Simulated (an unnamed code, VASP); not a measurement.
## One calculation of Cl, two programs

```
Cl
1.0
     7.57474    0.00000    0.00000
    -1.89369    5.14665    0.00000
     0.00000    0.00000   23.86786
Cl
1
Direct
  0.19968 0.23477 0.64522
```

Alike in both runs: task single point; functional PBE; dispersion D3(BJ); k mesh 2 × 3 × 1; occupations gaussian, width 0.05 eV; collinear spin.

|  | VASP | unnamed code |
| --- | --- | --- |
| version | VASP 6.6.1 | unnamed code |
| potentials or method | VASP PAW PBE potentials, release 64 (Cl) | scalar-relativistic, plane waves, PAW |
| plane-wave cutoff (eV) | 520 | 420 |
| valence electrons in the cell | 7 | 7 |

```csv
,VASP,unnamed code,unnamed code less VASP
net moment per atom (μB),1.00,1.00,0.000
size of the moment on the site where the two differ most (μB),0.71,1.00,+0.289
```

Site moments also hang on the region over which each program counts them. The unnamed code's warnings: spin hold released.

The k mesh is coarse, so the values compare programs but aren't converged.

Run times:

|  | VASP | unnamed code |
| --- | --- | --- |
| wall time | not given | 21 s |
| run on | 1 core | 8 threads |
| processor | Intel Xeon Platinum 8559C (Emerald Rapids) | Arm Neoverse V2 |
| launch command | `mpirun -np 1 vasp_std > vasp.out` | `dft run input.yaml --threads 8 --pin off --max-ram 20480MiB --backend cpu --events-out ev --progress --plain --runs-dir out` |

Each time is that of a single run on a host shared with other jobs, which can slow it. A time includes anything else that the run computed. The unnamed code was a development build. These times show the scale of the cost.
